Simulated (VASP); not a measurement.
# NiO2: single point with LDA

NiO2:

```
Ni O
1.0
     2.84753    0.00000    0.00000
    -1.42376    2.46603    0.00000
     0.00000    0.00000    3.95949
Ni O
1 2
Cartesian
  0.0000 0.0000 1.9797
  1.4238 0.8220 2.9866
  0.0000 1.6440 0.9729
```

This cell differs from its parent crystal: atoms shifted along a free coordinate, c/a of the conventional cell at fixed volume 1.3905.

```yaml
Program: VASP 6.6.1
Task: single point
Functional: LDA
Potentials_or_basis: VASP PAW LDA potentials, release 64 (Ni_sv_GW, O)
Cutoff: 700 eV
k_mesh: 12 × 12 × 6
Occupations: gaussian, width 0.05 eV
Spin: no spin polarisation
```

```yaml
Pressure: -22.9 GPa
Largest_force: 2.071 eV/Å
Band_gap_on_the_k_mesh: 0.37 eV (least direct gap 0.52 eV)
```

Forces on the atoms (eV/Å):
```
Ni   0.000  0.000  0.000
O    0.000  0.000 -2.071
O    0.000  0.000  2.071
```

Stress tensor (GPa, compression positive):
```
-23.88   0.00   0.00
  0.00 -23.88   0.00
  0.00   0.00 -20.92
```

Levels at points of the mesh, in eV from the valence-band top:
| k point | band 12 | band 13 | band 14 | band 15 | band 16 | band 17 | band 18 | band 19 |
| --- | --- | --- | --- | --- | --- | --- | --- | --- |
| (0.00, 0.00, 0.00) | -1.17 | -1.17 | -0.80 | -0.07 | 1.46 | 1.46 | 7.14 | 10.26 |
| (0.50, 0.00, 0.00) | -3.06 | -1.79 | -1.72 | -1.10 | 1.04 | 1.74 | 11.77 | 12.04 |
| (0.00, 0.00, 0.50) | -2.15 | -1.49 | -1.49 | -0.32 | 1.76 | 1.76 | 9.28 | 9.96 |
| (0.50, 0.00, 0.50) | -1.84 | -1.73 | -1.24 | -1.23 | 1.18 | 1.27 | 10.85 | 12.04 |

Wall time 78 s on 1 thread of AMD EPYC 9R45 96-Core Processor (Zen 5), with other jobs on the host, peak memory 0.21 GiB.

Caveat: the cell stands under tension; the run has no spin polarisation; forces of over 1 eV/Å act on the atoms, so gaps and moduli don't describe the material at rest. A k mesh can miss the band edges.
